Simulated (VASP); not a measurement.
# B3F2 (P-6m2) in VASP: a series of runs, part 2 of 2

VASP 6.6.1. The steps go on from the part before.

### Step 4. Single point, PBE

This run uses another cell than the first one, of 9.35 Å³/atom.

INCAR reads:

```
SYSTEM = B3F2
ALGO = Normal ; EDIFF = 1E-6
ENCUT = 520 ; GGA = PE
ISIF = 2 ; ISMEAR = 0
LASPH = .TRUE. ; LCHARG = .FALSE.
LREAL = .FALSE. ; LWAVE = .FALSE.
NBANDS = 20 ; NELM = 80
PREC = Accurate ; SIGMA = 0.1
```

KPOINTS reads:

```
k-points
0
G
  6 6 4
  0 0 0
```

POSCAR reads:

```
B3F2
1.0
    4.1045302032      0.0000000000      0.0000000000
   -2.0522651016      3.5546274266      0.0000000000
    0.0000000000      0.0000000000      3.2059357681
B F
3 2
Direct
    0.6666666667      0.3333333333      0.2596696783
    0.6666666667      0.3333333333      0.7403303217
    0.0000000000      0.0000000000      0.5000000000
    0.0000000000      0.0000000000      0.0000000000
    0.3333333333      0.6666666667      0.5000000000
```

Potentials or basis: VASP PAW PBE potentials, release 64 (B, F).

Launch:

```bash
> cat potpaw_PBE.64/B/POTCAR potpaw_PBE.64/F/POTCAR > POTCAR
> mpirun -np 1 vasp_std > vasp.out
```

OUTCAR:

```text
SYSTEM = B3F2
   EDIFF = 1E-6
   ENCUT = 520
   GGA = PE
   ISIF = 2
   ISMEAR = 0
   LASPH = .TRUE.
   LREAL = .FALSE.
   NELM = 80
   PREC = Accurate

 ion  position               nearest neighbor table
   1  0.667  0.333  0.260-   2 1.54   2 1.66
   2  0.667  0.333  0.740-   1 1.54   1 1.66
   3  0.000  0.000  0.500-   4 1.60   4 1.60
   4  0.000  0.000  0.000-   3 1.60   3 1.60
   5  0.333  0.667  0.500-

  LATTYP: Found a hexagonal cell.
 ALAT       =     4.1045302032
 C/A-ratio  =     0.7810725246

  Lattice vectors:

 A1 = (   4.1045302032,   0.0000000000,   0.0000000000)
 A2 = (  -2.0522651016,   3.5546274266,   0.0000000000)
 A3 = (   0.0000000000,   0.0000000000,   3.2059357681)

Analysis of symmetry for initial positions (statically):
=====================================================================
 Subroutine PRICEL returns:
 Original cell was already a primitive cell.

 Routine SETGRP: Setting up the symmetry group for a
 hexagonal supercell.

 Subroutine GETGRP returns: Found 12 space group operations
 (whereof 12 operations were pure point group operations)
 out of a pool of 24 trial point group operations.

The static configuration has the point symmetry D_3h.

Analysis of symmetry for dynamics (positions and initial velocities):
=====================================================================
 Subroutine PRICEL returns:
 Original cell was already a primitive cell.

 Routine SETGRP: Setting up the symmetry group for a
 hexagonal supercell.

 Subroutine GETGRP returns: Found 12 space group operations
 (whereof 12 operations were pure point group operations)
 out of a pool of 24 trial point group operations.

The dynamic configuration has the point symmetry D_3h.

 Subroutine INISYM returns: Found 12 space group operations
 (whereof 12 operations are pure point group operations),
 and found     1 'primitive' translations

----------------------------------------------------------------------------------------

                                     Primitive cell

  volume of cell :      46.7748

  direct lattice vectors                    reciprocal lattice vectors
     4.104530203  0.000000000  0.000000000     0.243633242  0.140661718  0.000000000
    -2.052265102  3.554627427  0.000000000     0.000000000  0.281323436  0.000000000
     0.000000000  0.000000000  3.205935768     0.000000000  0.000000000  0.311921408

  length of vectors
     4.104530203  4.104530203  3.205935768     0.281323436  0.281323436  0.311921408

  position of ions in fractional coordinates (direct lattice)
     0.666666667  0.333333333  0.259669678
     0.666666667  0.333333333  0.740330322
     0.000000000  0.000000000  0.500000000
     0.000000000  0.000000000  0.000000000
     0.333333333  0.666666667  0.500000000

  ion indices of the primitive-cell ions
   primitive index   ion index
                 1           1
                 2           2
                 3           3
                 4           4
                 5           5

----------------------------------------------------------------------------------------

 KPOINTS: k-points

Automatic generation of k-mesh.
 Grid dimensions read from file:
 generate k-points for:    6    6    4

 Generating k-lattice:

  Cartesian coordinates                     Fractional coordinates (reciprocal lattice)
     0.040605540  0.023443620  0.000000000     0.166666667  0.000000000  0.000000000
     0.000000000  0.046887239  0.000000000     0.000000000  0.166666667  0.000000000
     0.000000000  0.000000000  0.077980352     0.000000000  0.000000000  0.250000000

  Length of vectors
     0.046887239  0.046887239  0.077980352

  Shift w.r.t. Gamma in fractional coordinates (k-lattice)
     0.000000000  0.000000000  0.000000000

 Subroutine IBZKPT returns following result:
 ===========================================

 Found     21 irreducible k-points:

 Following reciprocal coordinates:
            Coordinates               Weight
  0.000000  0.000000  0.000000      1.000000
  0.166667  0.000000  0.000000      6.000000
  0.333333 -0.000000  0.000000      6.000000
  0.500000  0.000000  0.000000      3.000000
  0.166667  0.166667  0.000000      6.000000
  0.333333  0.166667  0.000000     12.000000
[... 13 lines left out ...]
  0.333333  0.166667  0.500000     12.000000
  0.333333  0.333333  0.500000      2.000000
   k-points           NKPTS =     21   k-points in BZ     NKDIM =     21   number of bands    NBANDS=     20
   number of dos      NEDOS =    301   number of ions     NIONS =      5
   total plane-waves  NPLWV =  24576
   dimension x,y,z NGX =    32 NGY =   32 NGZ =   24
   dimension x,y,z NGXF=    64 NGYF=   64 NGZF=   48
   ions per type =               3   2
   NGX,Y,Z   is equivalent  to a cutoff of  12.96, 12.96, 12.45 a.u.
   NGXF,Y,Z  is equivalent  to a cutoff of  25.92, 25.92, 24.89 a.u.
 SYSTEM =  B3F2
   PREC   = accura    normal or accurate (medium, high low for compatibility)
   ISTART =      0    job   : 0-new  1-cont  2-samecut
   ICHARG =      2    charge: 1-file 2-atom 10-const
   ISPIN  =      1    spin polarized calculation?
   LNONCOLLINEAR =      F non collinear calculations
   LSORBIT =      F    spin-orbit coupling
   LASPH  =      T    aspherical Exc in radial PAW
   ENCUT  =  520.0 eV  38.22 Ry    6.18 a.u.   7.63  7.63  5.96*2*pi/ulx,y,z
   NELM   =     80;   NELMIN=  2; NELMDL= -5     # of ELM steps
   EDIFF  = 0.1E-05   stopping-criterion for ELM
   LREAL  =      F    real-space projection
   EDIFFG = 0.1E-04   stopping-criterion for IOM
   NSW    =      0    number of steps for IOM
   IBRION =     -1    ionic relax: 0-MD 1-quasi-New 2-CG
   NFREE  =      0    steps in history (QN), initial steepest desc. (CG)
   ISIF   =      2    stress and relaxation
   ISYM   =      2    0-nonsym 1-usesym 2-fastsym
   POTIM  = 0.5000    time-step for ionic-motion
   TEBEG  =    0.0;   TEEND  =   0.0 temperature during run
   PSTRESS=    0.0 pullay stress
   NELECT =      23.0000    total number of electrons
   NUPDOWN=      -1.0000    fix difference up-down
   EMIN   =  10.00;   EMAX   =-10.00  energy-range for DOS
   EFERMI =   0.00;   METHOD = LEGACY
   ISMEAR =     0;   SIGMA  =   0.10  broadening in eV -4-tet -1-fermi 0-gaus
   EFERMI_NEDOS =   21; number of points for ismear=-14 and -15
   IALGO  =     38    algorithm
   IMIX   =      4    mixing-type and parameters
     AMIX     =   0.40;   BMIX     =  1.00
     AMIX_MAG =   1.60;   BMIX_MAG =  1.00
  volume/ion in A,a.u.               =       9.35        63.13
  Fermi-wavevector in a.u.,A,eV,Ry     =   1.292151  2.441812 22.717030  1.669655
  Thomas-Fermi vector in A             =   2.423877
   LORBIT       =      0    0 simple, 1 ext, 2 COOP (PROOUT), +10 PAW based schemes
   GGA     = PE    functional components
   LHFCALC =     F    Hartree Fock is set to
   AEXX    =    0.0000 exact exchange contribution
   IVDW    =     0    specifies the selected vdW correction
   LEPSILON=     F    determine dielectric tensor
   LRPA    =     F    only Hartree local field effects (RPA)
 non-spin polarized calculation
 Gauss-broadening in eV      SIGMA  =   0.10
  energy-cutoff  :      520.00
  volume of cell :       46.77
 maximum number of plane-waves:      1274
 NGX is ok and might be reduce to    32

 number of electron      22.9999982 magnetization

 Free energy of the ion-electron system (eV)
  ---------------------------------------------------
  ext. energy  EPLUGINS =         0.00000000
  ---------------------------------------------------
  free energy    TOTEN  =       -21.70175838 eV

  energy without entropy =      -21.68669422  energy(sigma->0) =      -21.69422630

 E-fermi :   3.1438     XC(G=0): -10.5684

 val. band max:        3.1229320363   @ k =   0.3333  -0.0000   0.0000
 cond. band min:       3.1464797503   @ k =   0.3333   0.1667   0.2500
 fundamental gap:      0.0235477140
 Fermi energy:         3.1437891712

 k-point     1 :       0.0000    0.0000    0.0000
  band No.  band energies     occupation
      1     -23.4333      2.00000
      2     -19.1534      2.00000
      3      -7.7702      2.00000
      4      -6.0667      2.00000
      5      -4.6422      2.00000
      6      -4.6422      2.00000
[... 472 lines left out ...]
     19      16.1106      0.00000
     20      16.1972      0.00000

------------------------ aborting loop because EDIFF is reached ----------------------------------------

  FORCE on cell =-STRESS in cart. coord.  units (eV):
  Direction    XX          YY          ZZ          XY          YZ          ZX
  --------------------------------------------------------------------------------------
  -------------------------------------------------------------------------------------
  Total       -0.0654421     -0.0654421      0.0032829      0.0000000     -0.0000000     -0.0000000
  in kB       -2.2415868     -2.2415868      0.1124496      0.0000000     -0.0000000     -0.0000000
  external PRESSURE =      -1.4569080 kB  Pullay stress =       0.0000000 kB

 VOLUME and BASIS-vectors are now :
 -----------------------------------------------------------------------------
  energy-cutoff  :      520.00
  volume of cell :       46.77
      direct lattice vectors                 reciprocal lattice vectors
     4.104530203  0.000000000  0.000000000     0.243633242  0.140661718  0.000000000
    -2.052265102  3.554627427  0.000000000     0.000000000  0.281323436  0.000000000
     0.000000000  0.000000000  3.205935768     0.000000000  0.000000000  0.311921408

 POSITION                                       TOTAL-FORCE (eV/Angst)
 -----------------------------------------------------------------------------------
      2.05227      1.18488      0.83248        -0.000000     -0.000000     -0.008136
      2.05227      1.18488      2.37345        -0.000000      0.000000      0.008136
      0.00000      0.00000      1.60297        -0.000000     -0.000000     -0.000000
      0.00000      0.00000      0.00000        -0.000000     -0.000000     -0.000000
     -0.00000      2.36975      1.60297         0.000000     -0.000000     -0.000000
 -----------------------------------------------------------------------------------
    total drift:                                0.000002     -0.000001     -0.000000

  FREE ENERGIE OF THE ION-ELECTRON SYSTEM (eV)
  ---------------------------------------------------
  free  energy   TOTEN  =       -21.7017583848 eV

  energy  without entropy=      -21.6866942158  energy(sigma->0) =      -21.69422630
```

OSZICAR:

```text
N       E                     dE             d eps       ncg     rms          rms(c)
DAV:   1     0.767177895989E+02    0.76718E+02   -0.11503E+04   840   0.105E+03
DAV:   2    -0.206452270103E+02   -0.97363E+02   -0.93932E+02  1064   0.229E+02
DAV:   3    -0.241186830197E+02   -0.34735E+01   -0.34081E+01   996   0.386E+01
DAV:   4    -0.241324107957E+02   -0.13728E-01   -0.13724E-01   952   0.280E+00
DAV:   5    -0.241324603781E+02   -0.49582E-04   -0.49582E-04   972   0.164E-01    0.886E+00
DAV:   6    -0.218996525398E+02    0.22328E+01   -0.89769E+00   876   0.167E+01    0.445E+00
DAV:   7    -0.217565877566E+02    0.14306E+00   -0.13665E+00   936   0.744E+00    0.226E+00
DAV:   8    -0.217074904856E+02    0.49097E-01   -0.14380E-01   912   0.273E+00    0.119E+00
DAV:   9    -0.217018913454E+02    0.55991E-02   -0.32574E-02   880   0.116E+00    0.256E-01
DAV:  10    -0.217016863682E+02    0.20498E-03   -0.42613E-03   900   0.449E-01    0.770E-02
DAV:  11    -0.217017555463E+02   -0.69178E-04   -0.36364E-04   900   0.137E-01    0.324E-02
DAV:  12    -0.217017570469E+02   -0.15006E-05   -0.11556E-04   960   0.748E-02    0.120E-02
DAV:  13    -0.217017580416E+02   -0.99475E-06   -0.13645E-05   848   0.256E-02    0.208E-03
DAV:  14    -0.217017583848E+02   -0.34314E-06   -0.82101E-07   568   0.701E-03
   1 F= -.21701758E+02 E0= -.21694226E+02  d E =-.150642E-01
```

stdout:

```text
POSCAR found type information on POSCAR B F
 POSCAR found :  2 types and       5 ions
 scaLAPACK will be used
 LDA part: xc-table for (Slater+PW92), standard interpolation
 POSCAR, INCAR and KPOINTS ok, starting setup
 FFT: planning ... GRIDC
 FFT: planning ... GRID_SOFT
 FFT: planning ... GRID
 WAVECAR not read
 entering main loop
```

Run time: 8.8 s. Hardware: 1 thread of Intel Xeon 8481C, shared host; peak memory 0.16 GiB.

Results:

- Free energy: -21.7018 eV
- Pressure: -0.1 GPa
- Largest force: 0.008 eV/Å
- Band gap on the k mesh: zero (an odd number of electrons rules out a gap without spin polarisation)

Forces in eV/Å, atoms in the order of the input:
```
B    0.000  0.000 -0.008
B    0.000  0.000  0.008
B    0.000  0.000  0.000
F    0.000  0.000  0.000
F    0.000  0.000  0.000
```

Stress tensor (GPa, compression positive):
```
-0.22  0.00  0.00
 0.00 -0.22  0.00
 0.00  0.00  0.01
```

Caveat: the k points lie up to 0.49 Å⁻¹ apart, too coarse for converged energies and pressures of a metal; an odd number of electrons without spin polarisation forces a metal; a magnetic or distorted state may lie lower.

### Step 5. Single point, PBE, collinear spin

This run uses another cell than the first one, of 8.45 Å³/atom.

INCAR reads:

```
SYSTEM = B3F2
PREC = Accurate ; ENCUT = 520
EDIFF = 1E-7 ; ISMEAR = 0
SIGMA = 0.1 ; LREAL = .FALSE.
LASPH = .TRUE. ; NELM = 150
ALGO = Normal ; ISIF = 2
LWAVE = .FALSE. ; LCHARG = .TRUE.
ISPIN = 2 ; MAGMOM = 0 0 0 1 1
LORBIT = 11 ; GGA = PE
LELF = .TRUE. ; LVHAR = .TRUE.
NBANDS = 24
```

KPOINTS reads:

```
Automatic mesh
0
G
  6 6 4
  0 0 0
```

POSCAR reads:

```
B3F2
1.0
    3.4013520400      0.0000000000      0.0000000000
   -1.7006760200      2.9456572700      0.0000000000
    0.0000000000      0.0000000000      4.2188471800
B F
3 2
Direct
    0.6666666700      0.3333333300      0.2422697800
    0.6666666700      0.3333333300      0.7577302200
    0.0000000000      0.0000000000      0.5000000000
    0.0000000000      0.0000000000      0.0000000000
    0.3333333300      0.6666666700      0.5000000000
```

Launch:

```bash
> cat potpaw_PBE.64/B/POTCAR potpaw_PBE.64/F/POTCAR > POTCAR
> mpirun -np 1 vasp_std > vasp.out
```

Run time: 54 s. Hardware: 1 thread of AMD EPYC 7R13 (Zen 3), shared host; peak memory 0.15 GiB.

It converged, with:

| Quantity | Value |
| --- | --- |
| Free energy | -16.9284 eV |
| Pressure | 18.0 GPa |
| Largest force | 0.649 eV/Å |
| Net moment | 0.00 μB per cell |
| Valence electrons inside the program's atomic spheres | B 1.46, 1.45 (each value once); F 6.02, 6.04 |

Forces on the atoms (eV/Å):
```
B    0.000  0.000  0.649
B    0.000  0.000 -0.649
B    0.000  0.000  0.000
F    0.000  0.000  0.000
F    0.000  0.000  0.000
```

Stress tensor (GPa, compression positive):
```
 40.15   0.00   0.00
  0.00  40.15   0.00
  0.00   0.00 -26.22
```

Levels at points of the mesh, in eV from the Fermi level:
Spin up:
```tsv
k point	band 8	band 9	band 10	band 11	band 12	band 13	band 14	band 15	band 16	band 17
(0.00, 0.00, 0.00)	-6.25	-5.76	-4.07	-0.52	-0.52	0.75	2.65	4.24	4.24	5.88
(0.50, 0.00, 0.00)	-6.08	-4.55	-2.57	-0.88	-0.65	1.66	2.55	3.01	3.19	6.79
(0.00, 0.00, 0.50)	-6.13	-4.86	-4.31	-0.72	-0.72	1.33	2.59	2.59	2.98	5.88
(0.50, 0.00, 0.50)	-6.60	-4.34	-2.98	-0.54	0.02	1.37	3.04	3.82	4.41	5.94
```
Spin down:
```tsv
k point	band 10	band 11	band 12	band 13	band 14	band 15
(0.00, 0.00, 0.00)	-4.07	-0.52	-0.52	0.75	2.65	4.24
(0.50, 0.00, 0.00)	-2.57	-0.89	-0.65	1.66	2.55	3.01
(0.00, 0.00, 0.50)	-4.31	-0.72	-0.72	1.33	2.59	2.59
(0.50, 0.00, 0.50)	-2.98	-0.54	0.02	1.37	3.04	3.82
```

Caveat: the k points lie up to 0.37 Å⁻¹ apart.

### Step 6. Relaxation of cell and atoms, PBE

This run uses another cell than the first one, of 9.35 Å³/atom.

INCAR reads:

```
ALGO     = Normal         # electronic algorithm
EDIFF    = 1E-6           # SCF threshold, eV
EDIFFG   = -0.04          # ionic threshold
ENCUT    = 600            # plane-wave cutoff, eV
GGA      = PE             # functional
IBRION   = 2              # ionic algorithm
ISIF     = 3              # what is computed and relaxed
ISMEAR   = 0              # smearing method
LASPH    = T              # aspherical terms in the spheres
LCHARG   = F              # write CHGCAR
LREAL    = F              # projectors in reciprocal space
LWAVE    = F              # write WAVECAR
NELM     = 80             # most SCF steps
NSW      = 90             # ionic steps
PREC     = Accurate       # precision mode
SIGMA    = 0.1            # smearing width, eV
```

KPOINTS reads:

```
k-points
0
Gamma
  6 6 6
```

POSCAR reads:

```
B3F2
1.0
    4.1045302032      0.0000000000      0.0000000000
   -2.0522651016      3.5546274266      0.0000000000
    0.0000000000      0.0000000000      3.2059357681
B F
3 2
Direct
    0.6666666667      0.3333333333      0.2596696783
    0.6666666667      0.3333333333      0.7403303217
    0.0000000000      0.0000000000      0.5000000000
    0.0000000000      0.0000000000      0.0000000000
    0.3333333333      0.6666666667      0.5000000000
```

Potentials or basis: VASP PAW PBE potentials, release 64 (B, F).

Launch:

```bash
> cat potpaw_PBE.64/B/POTCAR potpaw_PBE.64/F/POTCAR > POTCAR
> mpirun -np 1 vasp_std > vasp.out
```

It took 10 s on 1 thread of Intel Xeon 8481C, shared host; peak memory 0.18 GiB.

It converged, with:

```
Free energy                  : -21.6887 eV
Pressure after relaxing      : -0.3 GPa
Largest force after relaxing : 0.029 eV/Å
Band gap on the k mesh       : zero (an odd number of electrons rules out a gap without spin polarisation)
```

Forces on the atoms (eV/Å):
```
B    0.000  0.000  0.029
B    0.000  0.000 -0.029
B    0.000  0.000  0.000
F    0.000  0.000  0.000
F    0.000  0.000  0.000
```

Stress tensor (GPa, compression positive):
```
-0.40  0.00  0.00
 0.00 -0.40  0.00
 0.00  0.00 -0.11
```

Final structure:
```yaml
crystal:
  lattice:
    - [4.10453, 0.00000, 0.00000]
    - [-2.05227, 3.55463, 0.00000]
    - [0.00000, 0.00000, 3.20594]
  atoms:
    - { symbol: B, position: [0.66667, 0.33333, 0.25967] }
    - { symbol: B, position: [0.66667, 0.33333, 0.74033] }
    - { symbol: B, position: [0.00000, 0.00000, 0.50000] }
    - { symbol: F, position: [0.00000, 0.00000, 0.00000] }
    - { symbol: F, position: [0.33333, 0.66667, 0.50000] }
```

Levels at points of the mesh, in eV from the Fermi level:
```csv
k point,band 8,band 9,band 10,band 11,band 12,band 13,band 14,band 15
"(0.00, 0.00, 0.00)",-4.58,-3.67,-3.17,-0.75,-0.75,-0.41,4.66,4.66
"(0.50, 0.00, 0.00)",-4.34,-3.40,-3.18,-1.71,0.24,1.48,4.71,4.88
"(0.00, 0.00, 0.50)",-4.36,-4.36,-3.26,-0.79,-0.79,2.95,2.95,3.19
"(0.50, 0.00, 0.50)",-4.92,-3.84,-3.31,0.01,0.58,2.49,3.09,3.24
```

Caveat: the relaxation stopped at its first step, so nothing moved; an odd number of electrons without spin polarisation forces a metal; a magnetic or distorted state may lie lower.

### Step 7. Overview

| task | spin | cell | k mesh | cutoff (eV) | gap on the mesh (eV) | pressure (GPa) | largest force (eV/Å) |
| --- | --- | --- | --- | --- | --- | --- | --- |
| single point | off | a = 4.093, b = 4.093, c = 3.211 Å, angles 90.0, 90.0, 120.0°, 5 atoms, atomic positions A | 12 × 12 × 12 | 520 | none | -0.2 | 0.01 |
| single point | off | a = 3.401, b = 3.401, c = 4.219 Å, angles 90.0, 90.0, 120.0°, 5 atoms, atomic positions B | 6 × 6 × 4 | 520 | none | 18.0 | 0.65 |
| single point | off | a = 4.105, b = 4.105, c = 3.206 Å, angles 90.0, 90.0, 120.0°, 5 atoms, atomic positions C | 6 × 6 × 4 | 520 | none | -0.1 | 0.01 |
| single point | collinear | a = 3.401, b = 3.401, c = 4.219 Å, angles 90.0, 90.0, 120.0°, 5 atoms, atomic positions B | 6 × 6 × 4 | 520 | none | 18.0 | 0.65 |
| relaxation of cell and atoms | off | relaxed from a = 4.105, b = 4.105, c = 3.206 Å, angles 90.0, 90.0, 120.0°, 5 atoms, atomic positions C | 6 × 6 × 6 | 600 | none | -0.3 | 0.03 |

Alike in all rows: level PBE; potentials or basis VASP PAW PBE potentials, release 64 (B, F); smearing gaussian 0.1 eV.

Caveats: some runs use coarse meshes; an odd number of electrons without spin polarisation forces a metal (at least some runs); a magnetic or distorted state may lie lower (at least some runs); the relaxation stopped at its first step, so nothing moved (at least some runs).

Absolute energies hang on the potentials; compare differences alone.

The gap in the log of VASP goes by the Fermi energy; the results here count the filled bands.